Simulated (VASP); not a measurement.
A run of VASP 6.6.1:

Contents of INCAR:

```
SYSTEM = Be2SeO2
ALGO = Normal
EDIFF = 1E-6
ENCUT = 600
GGA = PE
GGA_COMPAT = .False.
ISIF = 2
ISMEAR = 0
LASPH = .True.
LCHARG = .True.
LELF = .True.
LREAL = .False.
LVHAR = .True.
LWAVE = .False.
NBANDS = 33
NELM = 120
PREC = Accurate
SIGMA = 0.1
```

Contents of KPOINTS:

```
k-points
0
Gamma
  6 6 1
  0 0 0
```

Contents of POSCAR:

```
Be2SeO2
1.0
    2.7099340611      0.0000000000      0.0000000000
   -1.3549670305      2.3468717395      0.0000000000
    0.0000000000      0.0000000000     17.5467254806
Be Se O
4 2 4
Direct
    0.3333333333      0.6666666667      0.5830308832
    0.6666666667      0.3333333333      0.4169691168
    0.6666666667      0.3333333333      0.0830308832
    0.3333333333      0.6666666667      0.9169691168
    0.3333333333      0.6666666667      0.2500000000
    0.6666666667      0.3333333333      0.7500000000
    0.0000000000      0.0000000000      0.0817488385
    0.0000000000      0.0000000000      0.9182511615
    0.0000000000      0.0000000000      0.5817488385
    0.0000000000      0.0000000000      0.4182511615
```

Potentials or basis: VASP PAW PBE potentials, release 64 (Be, Se, O).

Run with:

```bash
$ cat potpaw_PBE.64/Be/POTCAR potpaw_PBE.64/Se/POTCAR potpaw_PBE.64/O/POTCAR > POTCAR
$ mpirun -np 1 vasp_std > vasp.out
```

Hardware: 1 thread of Intel Xeon 8481C, with other jobs on the host.

Question: How long does it take, and how much memory?

Answer: Run time: 45 s on 1 thread of Intel Xeon 8481C, on a shared host, peak memory 0.27 GiB. Counts: scf iterations 15, k points 7.
